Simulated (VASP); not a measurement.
# CF4 in VASP: a series of runs

The runs below take CF4 through single point, with PBE+D3(BJ).

Program: VASP 6.6.1. These are calculated values, not measurements. Logs are shortened: lines on timing, memory, paths and dates and some standing lists are left out, and cuts for length are marked.

## 1. The cell of the first run

The cell holds a disordered packing, 40 atoms: a = 8.996 Å, b = 8.996 Å, c = 8.996 Å, α = 90.00°, β = 90.00°, γ = 90.00°.

## 2. Single point, PBE+D3(BJ)

INCAR reads:

```
ALGO     = Normal         # electronic algorithm
EDIFF    = 1E-7           # SCF threshold, eV
ENCUT    = 520            # plane-wave cutoff, eV
GGA      = PE             # functional
ISIF     = 2              # what is computed and relaxed
ISMEAR   = -1             # smearing method
IVDW     = 12             # dispersion correction
LASPH    = T              # aspherical terms in the spheres
LCHARG   = F              # write CHGCAR
LREAL    = Auto         
LWAVE    = F              # write WAVECAR
NBANDS   = 154            # bands
NELM     = 60             # most SCF steps
PREC     = Accurate       # precision mode
SIGMA    = 0.02           # smearing width, eV
```

KPOINTS reads:

```
k-points
0
Gamma
  1 1 1
```

POSCAR reads:

```
CF4
1.0
    8.9958830000      0.0000000000      0.0000000000
    0.0000000000      8.9958830000      0.0000000000
    0.0000000000      0.0000000000      8.9958830000
C F
8 32
Direct
    1.1531941889      0.3695134763      0.6445726339
    0.4457038848      0.5950610963      1.0388752277
    0.0407186265      0.3496377176      0.1926770279
    0.3028162994      0.7940743560      0.6000967331
    0.7894277860      0.7094912195      0.4774962058
    0.9549924115      0.8238212969      0.0376727888
    0.4641011894      0.0932426533      0.1667318261
    0.6258307272      0.1466115111      0.7063564522
    1.0359850167      0.4301412102      0.5772307177
    1.1341076801      0.2263479861      0.6653710370
    1.2823310397      0.3897227209      0.5752631509
    1.1638323887      0.4417687513      0.7759994211
    0.5794428407      0.6486633941      0.9747236597
    0.4695036607      0.5793094463      1.1795062252
    0.3371986941      0.6906714994      1.0218674476
    0.4266507246      0.4641123056      0.9847504686
    0.1676544704      0.4327868648      0.1990132597
   -0.0732001517      0.4357993540      0.2111743783
    0.0288354128      0.2963022085      0.0509344108
    0.0511678509      0.2371640449      0.2903661597
    0.3399443946      0.7796677658      0.7385378400
    0.1652311396      0.8672967401      0.5994742262
    0.3990047447      0.8773235490      0.5291865179
    0.2863754453      0.6692617056      0.5279637363
    0.7396049949      0.8555358045      0.4556973451
    0.9260903015      0.6995422239      0.4194807780
    0.8039010734      0.6889929538      0.6221512663
    0.6888929080      0.6176825555      0.4215039257
    0.9527358237      0.7291001895     -0.0755234367
    1.0313495629      0.9423644127     -0.0124834883
    0.8128718437      0.8550911567      0.0749676269
    1.0317497460      0.7654390347      0.1550931687
    0.5268521167      0.1571385488      0.0514902206
    0.4440698039      0.1894533310      0.2767154708
    0.3314516207      0.0387844084      0.1328941250
    0.5584776947     -0.0166075971      0.2028483474
    0.6783769865      0.2745033478      0.7685515696
    0.7156940569      0.0267455679      0.7165833526
    0.4921695847      0.1050814022      0.7697632350
    0.6090119225      0.1759582689      0.5601784728
```

Potentials or basis: VASP PAW PBE potentials, release 64 (C, F).

Launch:

```console
$ cat potpaw_PBE.64/C/POTCAR potpaw_PBE.64/F/POTCAR > POTCAR
$ mpirun -np 1 vasp_gam > vasp.out
```

OUTCAR:

```text
EDIFF = 1E-7
   ENCUT = 520
   GGA = PE
   ISIF = 2
   ISMEAR = -1
   IVDW = 12
   LASPH = T
   LREAL = Auto
   NELM = 60
   PREC = Accurate
 IVDW          = 12

 ion  position               nearest neighbor table
   1  0.153  0.370  0.645-  10 1.31  11 1.33   9 1.33  12 1.35
   2  0.446  0.595  0.039-  16 1.29  14 1.29  15 1.31  13 1.42
   3  0.041  0.350  0.193-  18 1.30  20 1.34  17 1.37  19 1.37
   4  0.303  0.794  0.600-  21 1.30  24 1.31  23 1.31  22 1.40
   5  0.789  0.709  0.477-  27 1.32  28 1.32  26 1.34  25 1.40
   6  0.955  0.824  0.038-  29 1.33  30 1.35  31 1.35  32 1.37
   7  0.464  0.093  0.167-  33 1.31  35 1.33  34 1.33  36 1.34
   8  0.626  0.147  0.706-  40 1.35  38 1.35  37 1.36  39 1.38
   9  0.036  0.430  0.577-   1 1.33
  10  0.134  0.226  0.665-   1 1.31
  11  0.282  0.390  0.575-   1 1.33
  12  0.164  0.442  0.776-   1 1.35
  13  0.579  0.649  0.975-   2 1.42
  14  0.470  0.579  0.180-   2 1.29
[... 24 lines left out ...]
  39  0.492  0.105  0.770-   8 1.38
  40  0.609  0.176  0.560-   8 1.35

  LATTYP: Found a simple cubic cell.
 ALAT       =     8.9958830000

  Lattice vectors:

 A1 = (   8.9958830000,   0.0000000000,   0.0000000000)
 A2 = (   0.0000000000,   8.9958830000,   0.0000000000)
 A3 = (   0.0000000000,   0.0000000000,   8.9958830000)

Analysis of symmetry for initial positions (statically):
=====================================================================
 Subroutine PRICEL returns:
 Original cell was already a primitive cell.

 Routine SETGRP: Setting up the symmetry group for a
 simple cubic supercell.

 Subroutine GETGRP returns: Found  1 space group operations
 (whereof  1 operations were pure point group operations)
 out of a pool of 48 trial point group operations.

The static configuration has the point symmetry C_1 .

Analysis of symmetry for dynamics (positions and initial velocities):
=====================================================================
 Subroutine PRICEL returns:
 Original cell was already a primitive cell.

 Routine SETGRP: Setting up the symmetry group for a
 simple cubic supercell.

 Subroutine GETGRP returns: Found  1 space group operations
 (whereof  1 operations were pure point group operations)
 out of a pool of 48 trial point group operations.

The dynamic configuration has the point symmetry C_1 .

 Subroutine INISYM returns: Found  1 space group operations
[... 152 lines left out ...]
   NSW    =      0    number of steps for IOM
   IBRION =     -1    ionic relax: 0-MD 1-quasi-New 2-CG
   NFREE  =      0    steps in history (QN), initial steepest desc. (CG)
   ISIF   =      2    stress and relaxation
   ISYM   =      2    0-nonsym 1-usesym 2-fastsym
   POTIM  = 0.5000    time-step for ionic-motion
   TEBEG  =    0.0;   TEEND  =   0.0 temperature during run
   PSTRESS=    0.0 pullay stress
   NELECT =     256.0000    total number of electrons
   NUPDOWN=      -1.0000    fix difference up-down
   EMIN   =  10.00;   EMAX   =-10.00  energy-range for DOS
   EFERMI =   0.00;   METHOD = LEGACY
   ISMEAR =    -1;   SIGMA  =   0.02  broadening in eV -4-tet -1-fermi 0-gaus
   EFERMI_NEDOS =   21; number of points for ismear=-14 and -15
   IALGO  =     38    algorithm
   IMIX   =      4    mixing-type and parameters
     AMIX     =   0.40;   BMIX     =  1.00
     AMIX_MAG =   1.60;   BMIX_MAG =  1.00
  volume/ion in A,a.u.               =      18.20       122.82
  Fermi-wavevector in a.u.,A,eV,Ry     =   1.155521  2.183617 18.166878  1.335228
  Thomas-Fermi vector in A             =   2.292148
   LORBIT       =      0    0 simple, 1 ext, 2 COOP (PROOUT), +10 PAW based schemes
   GGA     = PE    functional components
   LHFCALC =     F    Hartree Fock is set to
   AEXX    =    0.0000 exact exchange contribution
   IVDW    =    12    specifies the selected vdW correction
   LEPSILON=     F    determine dielectric tensor
   LRPA    =     F    only Hartree local field effects (RPA)
 non-spin polarized calculation
  energy-cutoff  :      520.00
  volume of cell :      728.00
 maximum number of plane-waves:      9775
 NGX is ok and might be reduce to    70
   NGX = 33   NGY = 33   NGZ = 33

 number of electron     255.9999997 magnetization

 Free energy of the ion-electron system (eV)
  ---------------------------------------------------
  ext. energy  EPLUGINS =         0.00000000
  ---------------------------------------------------
  free energy    TOTEN  =      -203.62397675 eV

  energy without entropy =     -203.62397675  energy(sigma->0) =     -203.62397675

 E-fermi :  -5.5056     XC(G=0):  -6.6529

 val. band max:       -6.0764511539   @ k =   0.0000   0.0000   0.0000
 cond. band min:       2.3623840646   @ k =   0.0000   0.0000   0.0000
 fundamental gap:      8.4388352184
 Fermi energy:        -5.5056039322

 k-point     1 :       0.0000    0.0000    0.0000
  band No.  band energies     occupation
      1     -31.2814      2.00000
      2     -31.2052      2.00000
      3     -31.0155      2.00000
      4     -31.0036      2.00000
      5     -30.9698      2.00000
      6     -30.7345      2.00000
[... 132 lines left out ...]
    139       5.4414      0.00000
    140       5.4679      0.00000
 [bands above 140 left out]

------------------------ aborting loop because EDIFF is reached ----------------------------------------

 Edisp (eV)   -1.13873

 E8    (eV) :    -0.2551

  FORCE on cell =-STRESS in cart. coord.  units (eV):
  Direction    XX          YY          ZZ          XY          YZ          ZX
  --------------------------------------------------------------------------------------
  -------------------------------------------------------------------------------------
  Total      -2.18024     6.05856    13.00704     1.35799     1.16903     2.28702
  in kB      -4.79826    13.33364    28.62580     2.98865     2.57279     5.03327
  external pressure =       12.39 kB  Pullay stress =        0.00 kB

 VOLUME and BASIS-vectors are now :
 -----------------------------------------------------------------------------
  energy-cutoff  :      520.00
  volume of cell :      728.00
      direct lattice vectors                 reciprocal lattice vectors
     8.995883000  0.000000000  0.000000000     0.111161962  0.000000000  0.000000000
     0.000000000  8.995883000  0.000000000     0.000000000  0.111161962  0.000000000
     0.000000000  0.000000000  8.995883000     0.000000000  0.000000000  0.111161962

 POSITION                                       TOTAL-FORCE (eV/Angst)
 -----------------------------------------------------------------------------------
      1.37812      3.32410      5.79850         0.351833      0.976712      1.254821
      4.00950      5.35310      0.34972         2.896704      1.306897     -0.480307
      0.36630      3.14530      1.73330         1.711949     -0.386253     -1.737237
      2.72410      7.14340      5.39840        -2.514113      1.889412     -0.634019
      7.10160      6.38250      4.29550         0.088113      2.437154      0.265471
      8.59100      7.41100      0.33890         0.576020     -0.075991     -0.105153
[... 32 lines left out ...]
      4.42750      0.94530      6.92470         0.988149      0.792394     -0.645899
      5.47860      1.58290      5.03930        -0.376336     -0.043978      0.162251
 -----------------------------------------------------------------------------------
    total drift:                               -0.004673      0.000939     -0.004068

  FREE ENERGIE OF THE ION-ELECTRON SYSTEM (eV)
  ---------------------------------------------------
  free  energy   TOTEN  =      -204.7627089724 eV

  energy  without entropy=     -204.7627089724  energy(sigma->0) =     -204.76270897
```

OSZICAR:

```text
N       E                     dE             d eps       ncg     rms          rms(c)
DAV:   1     0.261383160707E+04    0.26138E+04   -0.16094E+05   340   0.161E+03
DAV:   2    -0.673654277208E+01   -0.26206E+04   -0.25509E+04   382   0.408E+02
DAV:   3    -0.213648199329E+03   -0.20691E+03   -0.20614E+03   344   0.124E+02
[... 12 lines left out ...]
DAV:  16    -0.203623977274E+03    0.12444E-05   -0.33575E-06   360   0.124E-02    0.231E-03
DAV:  17    -0.203623977209E+03    0.64501E-07   -0.17244E-06   360   0.591E-03    0.191E-03
DAV:  18    -0.203623976966E+03    0.24376E-06   -0.32461E-07   296   0.323E-03    0.835E-04
DAV:  19    -0.203623976835E+03    0.13069E-06   -0.14920E-07   232   0.191E-03    0.652E-04
DAV:  20    -0.203623976753E+03    0.81709E-07   -0.42025E-08   232   0.126E-03
   1 F= -.20476271E+03 E0= -.20476271E+03  d E =-.499913E-12
```

Wall time 1.8 min (1 thread of Intel Xeon 6975P-C (Granite Rapids), shared host); peak memory 0.64 GiB.

What came out:

```
Free energy                : -204.7627 eV
Pressure                   : 1.2 GPa
Largest force              : 3.214 eV/Å
Band gap on the k mesh     : 8.44 eV
Dispersion energy per atom : -0.028 eV
```

Forces in eV/Å, atoms in the order of the input:
```
C    0.352  0.977  1.255
C    2.897  1.307 -0.480
C    1.712 -0.386 -1.737
C   -2.514  1.889 -0.634
C    0.088  2.437  0.265
C    0.576 -0.076 -0.105
C    0.380 -0.637  0.200
C   -0.732 -0.289 -0.452
F   -0.184 -0.080 -1.035
F   -0.459 -1.146  0.142
F    0.205  0.032 -0.957
F    0.079 -0.097  0.646
F   -1.277  0.134  0.220
F    0.580  0.051  3.027
F   -0.910  0.502 -0.909
F   -1.253 -2.019 -1.772
F   -0.245 -0.329  0.294
F   -1.509  0.816  1.139
F    0.299 -0.475  0.405
F   -0.325  0.296 -0.095
F    0.748 -0.743  1.637
F    0.636 -0.333 -0.133
F    1.166  0.954 -0.698
F   -0.037 -1.448 -0.355
F    0.309 -1.219 -0.113
F   -0.336 -0.463 -0.658
F   -0.301 -0.386  1.068
F    0.185 -0.423 -0.446
F   -0.132 -1.052 -0.282
F   -0.391  0.644  0.522
F    0.776  0.262  0.235
F   -0.691  0.279 -0.559
F    0.151  1.288 -1.168
F    0.331  0.516  0.747
F   -0.777 -0.577 -0.473
F   -0.135 -0.557  0.931
F   -0.118 -1.266  0.215
F    0.246  0.868  0.597
F    0.988  0.792 -0.646
F   -0.376 -0.044  0.162
```

Levels at points of the mesh, in eV from the valence-band top:
| k point | band 126 | band 127 | band 128 | band 129 | band 130 | band 131 |
| --- | --- | --- | --- | --- | --- | --- |
| (0.00, 0.00, 0.00) | -0.08 | -0.07 | 0.00 | 8.44 | 10.24 | 10.34 |

Caveat: the k points lie up to 0.70 Å⁻¹ apart; the atoms stand as in a frame of molecular dynamics.

## 3. Single point, PBE+D3(BJ)

INCAR reads:

```
SYSTEM = CF4
ALGO = Normal ; EDIFF = 1E-7
ENCUT = 520 ; GGA = PE
ISIF = 2 ; ISMEAR = -1
IVDW = 12 ; LASPH = .True.
LCHARG = .False. ; LREAL = Auto
LWAVE = .False. ; NBANDS = 154
NELM = 60 ; PREC = Accurate
SIGMA = 0.02
```

KPOINTS reads:

```
k-points
0
Gamma
  1 1 1
  0 0 0
```

POSCAR reads:

```
CF4
1.0
    8.9958830000      0.0000000000      0.0000000000
    0.0000000000      8.9958830000      0.0000000000
    0.0000000000      0.0000000000      8.9958830000
C F
8 32
Direct
    1.1504707209      0.3540619637      0.6119021335
    0.4883233808      0.5765748621      0.9989458511
    0.0571372482      0.3418897289      0.2087955123
    0.2764709145      0.8020002039      0.5545870261
    0.7613149260      0.7068566810      0.5156358748
    0.9585162457      0.8385947216      0.0180860511
    0.5078323051      0.1057372578      0.1989243302
    0.6436722221      0.1802491206      0.7207074614
    1.0232569721      0.4186025985      0.5614123705
    1.1081847107      0.2111632621      0.6494971088
    1.2603432037      0.3660563393      0.5174255823
    1.1829188975      0.4355881463      0.7296226507
    0.5878133364      0.6294657234      0.8981886492
    0.5518190932      0.5969286172      1.1374536552
    0.3599535476      0.6537768444      0.9890190880
    0.4580650949      0.4261504957      0.9839945673
    0.1364735402      0.4689923157      0.2438226464
   -0.0873955342      0.3577414246      0.2093735545
    0.1034584376      0.3036277817      0.0673419163
    0.0893742171      0.2262590565      0.2912888040
    0.3258712902      0.7574353735      0.6902602001
    0.1403308602      0.8672189267      0.5642692329
    0.3608650757      0.9077263455      0.4953154682
    0.2754704569      0.6864473449      0.4588765772
    0.7403053152      0.8249662651      0.4289962419
    0.9078375074      0.6850133556      0.5374236192
    0.6917386542      0.7210854121      0.6493525983
    0.7044555826      0.5947831914      0.4499725041
    0.9434204513      0.7522218775     -0.1088053279
    1.0706342001      0.9319040721      0.0013005949
    0.8342260565      0.9295140899      0.0400627709
    0.9701771355      0.7602700035      0.1330164032
    0.5179591598      0.1257019461      0.0515124530
    0.5105335407      0.2307833483      0.2819623154
    0.3720368529      0.0276904446      0.2079506814
    0.6095454999      0.0166298294      0.2458235617
    0.6742862263      0.2903439273      0.8178296672
    0.7722977277      0.0937762307      0.7061118959
    0.5247511556      0.1033361594      0.7658725664
    0.6088896443      0.2388425905      0.5860125126
```

Potentials or basis: VASP PAW PBE potentials, release 64 (C, F).

Launch:

```console
$ cat potpaw_PBE.64/C/POTCAR potpaw_PBE.64/F/POTCAR > POTCAR
$ mpirun -np 1 vasp_gam > vasp.out
```

OUTCAR:

```text
SYSTEM = CF4
   EDIFF = 1E-7
   ENCUT = 520
   GGA = PE
   ISIF = 2
   ISMEAR = -1
   IVDW = 12
   LASPH = .True.
   LREAL = Auto
   NELM = 60
   PREC = Accurate
 IVDW          = 12

 ion  position               nearest neighbor table
   1  0.150  0.354  0.612-  11 1.31  12 1.32   9 1.36  10 1.38
   2  0.488  0.577  0.999-  15 1.35  13 1.36  14 1.38  16 1.39
   3  0.057  0.342  0.209-  18 1.31  20 1.31  19 1.38  17 1.38
   4  0.276  0.802  0.555-  23 1.33  24 1.35  21 1.36  22 1.36
   5  0.761  0.707  0.516-  28 1.28  25 1.33  26 1.35  27 1.36
[... 432 lines left out ...]
  Total      -1.74844    -2.15450     2.67934    -1.82613    -4.97911     1.57919
  in kB      -3.84795    -4.74162     5.89667    -4.01894   -10.95800     3.47547
  external pressure =       -0.90 kB  Pullay stress =        0.00 kB

 VOLUME and BASIS-vectors are now :
 -----------------------------------------------------------------------------
  energy-cutoff  :      520.00
  volume of cell :      728.00
      direct lattice vectors                 reciprocal lattice vectors
     8.995883000  0.000000000  0.000000000     0.111161962  0.000000000  0.000000000
     0.000000000  8.995883000  0.000000000     0.000000000  0.111161962  0.000000000
     0.000000000  0.000000000  8.995883000     0.000000000  0.000000000  0.111161962

 POSITION                                       TOTAL-FORCE (eV/Angst)
 -----------------------------------------------------------------------------------
      1.35362      3.18510      5.50460        -2.553498      0.164434      0.875144
      4.39290      5.18680      8.98640         0.401028     -0.287943      0.964599
      0.51400      3.07560      1.87830         1.769905      0.018097     -2.256348
      2.48710      7.21470      4.98900        -0.608997      0.553927     -0.269738
      6.84870      6.35880      4.63860         0.712210      1.101613      1.428718
      8.62270      7.54390      0.16270        -1.984084      2.415742     -2.881862
[... 32 lines left out ...]
      4.72060      0.92960      6.88970         0.531008     -0.368497      0.068933
      5.47750      2.14860      5.27170         0.421798     -0.088491      0.352832
 -----------------------------------------------------------------------------------
    total drift:                               -0.011322     -0.017253     -0.011127

  FREE ENERGIE OF THE ION-ELECTRON SYSTEM (eV)
  ---------------------------------------------------
  free  energy   TOTEN  =      -204.4083174011 eV

  energy  without entropy=     -204.4083174011  energy(sigma->0) =     -204.40831740
```

OSZICAR:

```text
N       E                     dE             d eps       ncg     rms          rms(c)
DAV:   1     0.262112242891E+04    0.26211E+04   -0.16096E+05   332   0.161E+03
DAV:   2     0.895911415115E+00   -0.26202E+04   -0.25556E+04   366   0.411E+02
DAV:   3    -0.213127890565E+03   -0.21402E+03   -0.21314E+03   344   0.126E+02
[... 11 lines left out ...]
DAV:  15    -0.203280700554E+03    0.38782E-05   -0.12876E-05   360   0.155E-02    0.589E-03
DAV:  16    -0.203280699507E+03    0.10473E-05   -0.27099E-06   376   0.108E-02    0.182E-03
DAV:  17    -0.203280699477E+03    0.29930E-07   -0.12607E-06   360   0.494E-03    0.179E-03
DAV:  18    -0.203280699285E+03    0.19138E-06   -0.30524E-07   304   0.298E-03    0.707E-04
DAV:  19    -0.203280699220E+03    0.65425E-07   -0.92743E-08   232   0.148E-03
   1 F= -.20440832E+03 E0= -.20440832E+03  d E =-.293131E-11
```

stdout:

```text
POSCAR found type information on POSCAR C F
 POSCAR found :  2 types and      40 ions
 scaLAPACK will be used
 LDA part: xc-table for (Slater+PW92), standard interpolation
 POSCAR, INCAR and KPOINTS ok, starting setup
 FFT: planning ... GRIDC
 FFT: planning ... GRID_SOFT
 FFT: planning ... GRID
 WAVECAR not read
 entering main loop
```

It took 1.7 min on 1 thread of Intel Xeon 6975P-C (Granite Rapids), shared host; peak memory 0.65 GiB.

Results:

* Free energy: -204.4083 eV
* Pressure: -0.1 GPa
* Largest force: 4.252 eV/Å
* Band gap on the k mesh: 8.24 eV
* Dispersion energy per atom: -0.028 eV

Forces on the atoms (eV/Å):
```
C   -2.553  0.164  0.875
C    0.401 -0.288  0.965
C    1.770  0.018 -2.256
C   -0.609  0.554 -0.270
C    0.712  1.102  1.429
C   -1.984  2.416 -2.882
C   -2.746 -0.847 -0.746
C    0.972  0.117 -0.585
F   -0.043 -0.274 -1.090
F    1.309  0.882 -0.379
F    0.544 -0.858 -0.779
F    0.890 -0.122  1.611
F   -0.878 -0.845  0.406
F   -0.688 -0.164 -0.938
F    0.572 -0.392  0.052
F    0.422  1.759 -0.227
F   -1.164 -1.084  0.241
F   -1.067  1.084  0.107
F   -0.343  0.485  0.191
F    0.717 -0.529  1.510
F   -0.337  0.294 -0.829
F    0.072 -0.922  0.467
F    1.271  0.292  0.186
F   -0.270 -0.076  0.501
F    0.062  1.010  0.113
F   -0.072  0.264  0.131
F    0.351  0.591 -0.250
F   -1.169 -2.920 -1.554
F   -0.044  0.773  1.127
F    1.113  0.185 -0.316
F    0.241 -0.754 -0.797
F    0.731 -2.623  2.841
F    0.776  1.093  0.126
F   -0.464 -0.294 -0.838
F    0.554  1.112  0.870
F    1.779 -1.032  0.668
F   -0.037 -0.352 -0.313
F   -1.745  0.638  0.211
F    0.531 -0.368  0.069
F    0.422 -0.088  0.353
```

Levels at points of the mesh, in eV from the valence-band top:
```csv
k point,band 124,band 125,band 126,band 127,band 128,band 129,band 130,band 131,band 132,band 133
"(0.00, 0.00, 0.00)",-0.29,-0.27,-0.22,-0.20,0.00,8.24,9.96,10.13,10.14,10.24
```

Caveat: the k points lie up to 0.70 Å⁻¹ apart; the atoms stand as in a frame of molecular dynamics.
